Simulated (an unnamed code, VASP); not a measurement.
## One calculation of YZr2, two programs

```
Y Zr
1.0
     0.00000    3.90879    3.90879
     3.90879    0.00000    3.90879
     3.90879    3.90879    0.00000
Y Zr
2 4
Direct
  0.00000 0.00000 0.00000
  0.25000 0.25000 0.25000
  0.62500 0.62500 0.62500
  0.12500 0.62500 0.62500
  0.62500 0.62500 0.12500
  0.62500 0.12500 0.62500
```

Alike in both runs: task single point; functional PBE; k mesh 4 × 4 × 4; occupations gaussian, width 0.1 eV; no spin polarisation.

|  | VASP | unnamed code |
| --- | --- | --- |
| version | VASP 6.6.1 | unnamed code |
| potentials or method | VASP PAW PBE potentials, release 64 (Y_sv, Zr_sv) | scalar-relativistic, plane waves, PAW |
| plane-wave cutoff (eV) | 520 | 420 |
| valence electrons in the cell | 70 | 70 |

|  | VASP | unnamed code | unnamed code less VASP |
| --- | --- | --- | --- |
| gap on the k mesh at the Fermi level (eV) | none | none | - |
| pressure (GPa) | 27.8 | 27.8 | +0.04 |

A gap of «none» marks a metal or a gap that the smearing closes.

Time and hardware:

- unnamed code: 2.8 s of wall time on 1 thread of an Arm Neoverse V1, started by `dft run input.yaml --threads 1 --pin off --max-ram 2560MiB --backend cpu --events-out ev --progress --plain --runs-dir out`.

Each run was timed once on a host shared with other jobs, which can slow it. A run may also have computed things that aren't shown. The unnamed code was a development build. These times show the scale of the cost.
